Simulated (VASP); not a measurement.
Here is a VASP 6.6.1 calculation.

INCAR

```
ALGO = Normal
EDIFF = 1E-6
ENCUT = 500
GGA = PE
GGA_COMPAT = False
ISIF = 2
ISMEAR = 0
LASPH = True
LCHARG = False
LREAL = False
LWAVE = False
NBANDS = 46
NELM = 120
PREC = Accurate
SIGMA = 0.2
```

KPOINTS

```
k-points
0
Gamma
  4 4 4
```

Contents of POSCAR:

```
SiGe5
1.0
    2.6007274104      1.5015306688      4.7278015487
   -2.6007274104      1.5015306688      4.7278015487
    0.0000000000     -3.0030613427      4.7278015470
Si Ge
1 5
Direct
    0.0000000000      0.0000000000      0.0000000000
    0.6659365976      0.6659365976      0.6659365976
    0.3340634024      0.3340634024      0.3340634024
    0.5000000000      0.1613513587      0.8386486413
    0.8386486413      0.5000000000      0.1613513587
    0.1613513587      0.8386486413      0.5000000000
```

Potentials or basis: VASP PAW PBE potentials, release 64 (Si, Ge_d).

The run is started by

```bash
$ cat potpaw_PBE.64/Si/POTCAR potpaw_PBE.64/Ge_d/POTCAR > POTCAR
$ mpirun -np 1 vasp_std > vasp.out
```

(1) Predict the largest force.

(2) Predict the pressure.

(3) Predict the band gap on the k mesh.

## Answers

(1) 0.038 eV/Å.

(2) 0.2 GPa.

(3) zero (bands 37 and 38 overlap by 3.79 eV).

Caveat: the k points lie up to 0.37 Å⁻¹ apart, too coarse for converged energies and pressures of a metal.

Timing: the PBE single point behind this (6 atoms in its input) took 2 min of wall time on one MPI rank of Intel Xeon 8481C. The host was shared with other jobs, which can slow a run.
